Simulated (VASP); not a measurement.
# Be2S3 (Cmc2_1) in VASP: a series of runs

The runs below take Be2S3 through single point, relaxation of cell and atoms, with PBE.

Program: VASP 6.6.1. These are calculated values, not measurements. Logs are shortened: lines on timing, memory, paths and dates and some standing lists are left out, and cuts for length are marked.

**1. The cell of the first run**

It takes space group Cmc2_1 (No. 36, orthorhombic). Conventional cell: a = 8.400 Å, b = 6.724 Å, c = 5.933 Å, α = 90.00°, β = 90.00°, γ = 90.00°. Be (site symmetry m) has 4 S at 2.04 to 2.12 Å within 2.7 Å. Within 2.7 Å of Be (site symmetry m) lie 5 S at 2.06 to 2.23 Å. S (site symmetry m) has 3 Be at 2.04 to 2.06 Å within 2.7 Å. Within 2.8 Å of S (site symmetry 1) lie 3 Be at 2.12 to 2.23 Å and 1 S at 2.27 Å.

The cell was generated, and may not be a known phase.

**2. Single point, PBE**

INCAR reads:

```
  ALGO = Normal
  EDIFF = 1E-6
  ENCUT = 600
  GGA = PE
  GGA_COMPAT = F
  ISIF = 2
  ISMEAR = 0
  LASPH = T
  LCHARG = F
  LREAL = F
  LWAVE = F
  NBANDS = 33
  NELM = 120
  PREC = Accurate
  SIGMA = 0.02
```

KPOINTS reads:

```
k-points
0
Gamma
  6 6 6
```

POSCAR reads:

```
Be2S3
1.0
    4.2001775499     -3.3617584771      0.0000000000
    4.2001775499      3.3617584771      0.0000000000
    0.0000000000      0.0000000000      5.9333327431
Be S
4 6
Direct
    0.3611045704      0.6388954296      0.7683902508
    0.6388954296      0.3611045704      0.2683902508
    0.8934751014      0.1065248986      0.7420181670
    0.1065248986      0.8934751014      0.2420181670
    0.6325396054      0.3674603946      0.9234047999
    0.3674603946      0.6325396054      0.4234047999
    0.9957294978      0.7345303140      0.9215933961
    0.0042705022      0.2654696860      0.4215933961
    0.2654696860      0.0042705022      0.9215933961
    0.7345303140      0.9957294978      0.4215933961
```

Potentials or basis: VASP PAW PBE potentials, release 64 (Be, S).

Run with:

```console
cat potpaw_PBE.64/Be/POTCAR potpaw_PBE.64/S/POTCAR > POTCAR
mpirun -np 1 vasp_std > vasp.out
```

OUTCAR:

```text
EDIFF = 1E-6
   ENCUT = 600
   GGA = PE
   ISIF = 2
   ISMEAR = 0
   LASPH = T
   LREAL = F
   NELM = 120
   PREC = Accurate

 ion  position               nearest neighbor table
   1  0.361  0.639  0.768-   5 2.04   6 2.05   7 2.12   9 2.12
   2  0.639  0.361  0.268-   6 2.04   5 2.05   8 2.12  10 2.12
   3  0.893  0.107  0.742-   5 2.06   8 2.22  10 2.22   9 2.23   7 2.23
   4  0.107  0.893  0.242-   6 2.06   7 2.22   9 2.22   8 2.23  10 2.23
   5  0.633  0.367  0.923-   1 2.04   2 2.05   3 2.06
   6  0.367  0.633  0.423-   2 2.04   1 2.05   4 2.06
   7  0.996  0.735  0.922-   1 2.12   4 2.22   3 2.23   9 2.27
   8  0.004  0.265  0.422-   2 2.12   3 2.22   4 2.23  10 2.27
   9  0.265  0.004  0.922-   1 2.12   4 2.22   3 2.23   7 2.27
  10  0.735  0.996  0.422-   2 2.12   3 2.22   4 2.23   8 2.27

  LATTYP: Found a base centered orthorhombic cell.
 ALAT       =     6.7235169542
 B/A-ratio  =     1.2493989614
 C/A-ratio  =     0.8824745715

  Lattice vectors:

 A1 = (  -4.2001775499,  -3.3617584771,   0.0000000000)
 A2 = (   4.2001775499,  -3.3617584771,   0.0000000000)
 A3 = (   0.0000000000,   0.0000000000,   5.9333327431)

Analysis of symmetry for initial positions (statically):
=====================================================================
 Subroutine PRICEL returns:
 Original cell was already a primitive cell.

 Routine SETGRP: Setting up the symmetry group for a
 base centered orthorhombic supercell.

 Subroutine GETGRP returns: Found  4 space group operations
 (whereof  2 operations were pure point group operations)
 out of a pool of  8 trial point group operations.

The static configuration has the point symmetry C_1h.
 The point group associated with its full space group is C_2v.

Analysis of symmetry for dynamics (positions and initial velocities):
=====================================================================
 Subroutine PRICEL returns:
 Original cell was already a primitive cell.

 Routine SETGRP: Setting up the symmetry group for a
 base centered orthorhombic supercell.

 Subroutine GETGRP returns: Found  4 space group operations
 (whereof  2 operations were pure point group operations)
 out of a pool of  8 trial point group operations.

The dynamic configuration has the point symmetry C_1h.
 The point group associated with its full space group is C_2v.

 Subroutine INISYM returns: Found  4 space group operations
 (whereof  2 operations are pure point group operations),
[... 119 lines left out ...]
   ISYM   =      2    0-nonsym 1-usesym 2-fastsym
   POTIM  = 0.5000    time-step for ionic-motion
   TEBEG  =    0.0;   TEEND  =   0.0 temperature during run
   PSTRESS=    0.0 pullay stress
   NELECT =      44.0000    total number of electrons
   NUPDOWN=      -1.0000    fix difference up-down
   EMIN   =  10.00;   EMAX   =-10.00  energy-range for DOS
   EFERMI =   0.00;   METHOD = LEGACY
   ISMEAR =     0;   SIGMA  =   0.02  broadening in eV -4-tet -1-fermi 0-gaus
   EFERMI_NEDOS =   21; number of points for ismear=-14 and -15
   IALGO  =     38    algorithm
   IMIX   =      4    mixing-type and parameters
     AMIX     =   0.40;   BMIX     =  1.00
     AMIX_MAG =   1.60;   BMIX_MAG =  1.00
  volume/ion in A,a.u.               =      16.76       113.07
  Fermi-wavevector in a.u.,A,eV,Ry     =   1.048346  1.981087 14.953211  1.099030
  Thomas-Fermi vector in A             =   2.183264
   LORBIT       =      0    0 simple, 1 ext, 2 COOP (PROOUT), +10 PAW based schemes
   GGA     = PE    functional components
   LHFCALC =     F    Hartree Fock is set to
   AEXX    =    0.0000 exact exchange contribution
   IVDW    =     0    specifies the selected vdW correction
   LEPSILON=     F    determine dielectric tensor
   LRPA    =     F    only Hartree local field effects (RPA)
 non-spin polarized calculation
 Gauss-broadening in eV      SIGMA  =   0.02
  energy-cutoff  :      600.00
  volume of cell :      167.56
 maximum number of plane-waves:      5628
 NGX is ok and might be reduce to    48
   NGX = 21   NGY = 21   NGZ = 23

 number of electron      43.9999994 magnetization

 Free energy of the ion-electron system (eV)
  ---------------------------------------------------
  ext. energy  EPLUGINS =         0.00000000
  ---------------------------------------------------
  free energy    TOTEN  =       -45.40636190 eV

  energy without entropy =      -45.40636190  energy(sigma->0) =      -45.40636190

 E-fermi :   3.9340     XC(G=0):  -9.2867

 val. band max:        3.7813506807   @ k =   0.5000   0.5000   0.0000
 cond. band min:       4.9727042010   @ k =   0.5000   0.0000   0.0000
 fundamental gap:      1.1913535203
 Fermi energy:         3.9339622482

 k-point     1 :       0.0000    0.0000    0.0000
  band No.  band energies     occupation
      1     -11.3241      2.00000
      2     -10.6036      2.00000
      3      -8.5420      2.00000
      4      -8.2493      2.00000
      5      -7.2617      2.00000
      6      -6.9301      2.00000
[... 853 lines left out ...]
     32      10.0003      0.00000
     33      10.2626      0.00000

 [... further k-points ...]

------------------------ aborting loop because EDIFF is reached ----------------------------------------

  FORCE on cell =-STRESS in cart. coord.  units (eV):
  Direction    XX          YY          ZZ          XY          YZ          ZX
  --------------------------------------------------------------------------------------
  -------------------------------------------------------------------------------------
  Total       -0.2468842      0.0054223     -0.0113699      0.0000000      0.0000000      0.0000000
  in kB       -2.3607011      0.0518482     -0.1087186      0.0000000      0.0000000      0.0000000
  external PRESSURE =      -0.8058572 kB  Pullay stress =       0.0000000 kB

 VOLUME and BASIS-vectors are now :
 -----------------------------------------------------------------------------
  energy-cutoff  :      600.00
  volume of cell :      167.56
      direct lattice vectors                 reciprocal lattice vectors
     4.200177550 -3.361758477  0.000000000     0.119042587 -0.148731684  0.000000000
     4.200177550  3.361758477  0.000000000     0.119042587  0.148731684  0.000000000
     0.000000000  0.000000000  5.933332743     0.000000000  0.000000000  0.168539343

 POSITION                                       TOTAL-FORCE (eV/Angst)
 -----------------------------------------------------------------------------------
      4.20018      0.93387      4.55912        -0.000000      0.003848      0.003012
      4.20018     -0.93387      1.59245        -0.000000     -0.003848      0.003012
      4.20018     -2.64554      4.40264        -0.000000     -0.005775     -0.003192
      4.20018      2.64554      1.43597        -0.000000      0.005775     -0.003192
      4.20018     -0.89113      5.47887        -0.000000      0.001053      0.000873
      4.20018      0.89113      2.51220        -0.000000     -0.001053      0.000873
      7.26740     -0.87809      5.46812         0.075547      0.001594     -0.000347
      1.13296      0.87809      2.50145        -0.075547     -0.001594     -0.000347
      1.13296     -0.87809      5.46812        -0.075547      0.001594     -0.000347
      7.26740      0.87809      2.50145         0.075547     -0.001594     -0.000347
 -----------------------------------------------------------------------------------
    total drift:                                0.000000     -0.000000      0.000197

  FREE ENERGIE OF THE ION-ELECTRON SYSTEM (eV)
  ---------------------------------------------------
  free  energy   TOTEN  =       -45.4063618986 eV

  energy  without entropy=      -45.4063618986  energy(sigma->0) =      -45.40636190
```

OSZICAR:

```text
N       E                     dE             d eps       ncg     rms          rms(c)
DAV:   1     0.215086398685E+03    0.21509E+03   -0.20261E+04  3432   0.129E+03
DAV:   2    -0.261622769248E+02   -0.24125E+03   -0.23036E+03  4373   0.216E+02
DAV:   3    -0.460050171372E+02   -0.19843E+02   -0.19667E+02  4856   0.696E+01
DAV:   4    -0.463403096967E+02   -0.33529E+00   -0.33465E+00  4608   0.995E+00
DAV:   5    -0.463474586528E+02   -0.71490E-02   -0.71467E-02  4815   0.156E+00    0.185E+01
DAV:   6    -0.455364529033E+02    0.81101E+00   -0.11496E+00  4312   0.426E+00    0.106E+01
DAV:   7    -0.454084601658E+02    0.12799E+00   -0.98869E-01  4405   0.401E+00    0.279E+00
DAV:   8    -0.454064593874E+02    0.20008E-02   -0.11665E-01  4095   0.165E+00    0.604E-01
DAV:   9    -0.454058966107E+02    0.56278E-03   -0.12419E-02  4408   0.530E-01    0.304E-01
DAV:  10    -0.454062396999E+02   -0.34309E-03   -0.89510E-04  4584   0.153E-01    0.674E-02
DAV:  11    -0.454063292099E+02   -0.89510E-04   -0.14297E-04  4504   0.559E-02    0.232E-02
DAV:  12    -0.454063545131E+02   -0.25303E-04   -0.40827E-05  4272   0.286E-02    0.191E-02
DAV:  13    -0.454063620382E+02   -0.75251E-05   -0.11587E-05  4504   0.156E-02    0.869E-03
DAV:  14    -0.454063618986E+02    0.13967E-06   -0.17469E-06  3064   0.681E-03
   1 F= -.45406362E+02 E0= -.45406362E+02  d E =-.269705E-29
```

It took 9.3 min on 1 thread of Oxide Virtual Turin-like, shared host; peak memory 0.44 GiB.

Results:

* Free energy: -45.4064 eV
* Pressure: -0.1 GPa
* Largest force: 0.076 eV/Å
* Band gap on the k mesh: 1.19 eV (least direct gap 1.36 eV)

Forces in eV/Å, atoms in the order of the input:
```
Be   0.000  0.004  0.003
Be   0.000 -0.004  0.003
Be   0.000 -0.006 -0.003
Be   0.000  0.006 -0.003
S    0.000  0.001  0.001
S    0.000 -0.001  0.001
S    0.076  0.002  0.000
S   -0.076 -0.002  0.000
S   -0.076  0.002  0.000
S    0.076 -0.002  0.000
```

**3. Relaxation of cell and atoms, PBE**

This run uses another cell than the first one, of 14.87 Å³/atom.

INCAR reads:

```
SYSTEM = Be2S3
  PREC = Accurate
  ENCUT = 600
  EDIFF = 1E-7
  ISMEAR = 0
  SIGMA = 0.1
  LREAL = .False.
  LASPH = .True.
  NELM = 120
  ALGO = Normal
  ISIF = 3
  LWAVE = .False.
  LCHARG = .False.
  GGA = PE
  IBRION = 2
  NSW = 90
  EDIFFG = -0.04
  GGA_COMPAT = .False.
  NELMIN = 4
```

KPOINTS reads:

```
Automatic mesh
0
Gamma
  4 4 4
  0 0 0
```

POSCAR reads:

```
Be2S3
1.0
    3.8331164693     -3.3179600557      0.0000000000
    3.8331164693      3.3179600557      0.0000000000
    0.0000000000      0.0000000000      5.8456945530
Be S
4 6
Direct
    0.6522207807      0.3477792193      0.2225453846
    0.3477792193      0.6522207807      0.7225453846
    0.0803972180      0.9196027820      0.2656185159
    0.9196027820      0.0803972180      0.7656185159
    0.3573151881      0.6426848119      0.0844622558
    0.6426848119      0.3573151881      0.5844622558
    0.6980343391      0.9685939104      0.0751869169
    0.3019656609      0.0314060896      0.5751869169
    0.0314060896      0.3019656609      0.0751869169
    0.9685939104      0.6980343391      0.5751869169
```

Potentials or basis: VASP PAW PBE potentials, release 64 (Be, S).

Run with:

```console
cat potpaw_PBE.64/Be/POTCAR potpaw_PBE.64/S/POTCAR > POTCAR
mpirun -np 1 vasp_std > vasp.out
```

Run time: 32 min. Hardware: 1 thread of Oxide Virtual Turin-like, shared host; peak memory 0.29 GiB.

The run converged. Its results:

```yaml
Free_energy: -45.3998 eV
Relaxed_volume: 16.85 Å³/atom
Relaxed_cell: a = 5.396 Å, b = 5.396 Å, c = 5.933 Å, α = 90.00°, β = 90.00°, γ = 77.21°
Space_group_after_relaxing_to_0.1_Å: Cmc2_1 (No. 36)
Energy_gained_by_relaxing: 66.2 meV/atom
Ionic_steps: 16
Pressure_after_relaxing: 0.0 GPa
Largest_force_after_relaxing: 0.038 eV/Å
Band_gap_on_the_k_mesh: 1.27 eV (least direct gap 1.42 eV)
```

Forces in eV/Å, atoms in the order of the input:
```
Be   0.000  0.005  0.036
Be   0.000 -0.005  0.036
Be   0.000 -0.008 -0.023
Be   0.000  0.008 -0.023
S    0.000 -0.026  0.021
S    0.000  0.026  0.021
S   -0.025 -0.022 -0.017
S    0.025  0.022 -0.017
S    0.025 -0.022 -0.017
S   -0.025  0.022 -0.017
```

Stress tensor (GPa, compression positive):
```
 0.19  0.00  0.00
 0.00 -0.13  0.00
 0.00  0.00 -0.06
```

The path:
```csv
step,energy change (eV),largest force (eV/Å),pressure (GPa),volume (Å³)
1,0.0000,0.5228,1.17,148.69
2,-0.1089,0.6986,0.50,151.02
3,-0.2270,0.8056,-0.47,155.89
4,-0.2910,0.7030,-0.25,156.74
5,-0.4345,0.7538,0.49,159.31
6,-0.3379,1.4225,2.96,164.53
7,-0.4707,0.8710,1.10,160.80
8,-0.4728,0.9049,1.29,161.26
9,-0.5516,0.7723,0.64,164.02
10,-0.6042,0.4979,-0.16,168.69
11,-0.6454,0.2225,-0.52,169.12
12,-0.6463,0.1742,-0.57,169.20
13,-0.6551,0.1013,-0.02,168.24
14,-0.6570,0.1089,0.39,167.56
15,-0.6606,0.0680,0.19,168.02
16,-0.6617,0.0378,0.00,168.46
```

Final structure:
```
Be S
1.0
     4.21654   -3.36677    0.00000
     4.21654    3.36677    0.00000
     0.00000    0.00000    5.93349
Be S
4 6
Direct
  0.63709 0.36291 0.23065
  0.36291 0.63709 0.73066
  0.10647 0.89353 0.25859
  0.89353 0.10647 0.75859
  0.36637 0.63363 0.07570
  0.63363 0.36637 0.57570
  0.73508 0.99808 0.07903
  0.26492 0.00192 0.57903
  0.00192 0.26492 0.07903
  0.99808 0.73508 0.57903
```

Levels at points of the mesh, in eV from the valence-band top:
```tsv
k point	band 19	band 20	band 21	band 22	band 23	band 24	band 25	band 26
(0.00, 0.00, 0.00)	-1.71	-1.71	-1.51	-0.85	2.99	3.04	3.80	4.17
(0.50, 0.00, 0.00)	-1.99	-0.59	-0.42	-0.15	1.27	1.92	4.52	4.54
(0.50, 0.50, 0.00)	-1.48	-1.21	-0.65	0.00	2.04	3.03	4.50	4.76
(0.00, 0.00, 0.50)	-2.37	-2.37	-0.34	-0.34	3.00	3.00	4.22	4.22
(0.50, 0.00, 0.50)	-0.82	-0.82	-0.42	-0.42	1.54	1.54	4.53	4.53
(0.50, 0.50, 0.50)	-1.50	-1.50	-0.66	-0.66	2.52	2.52	3.56	3.56
```
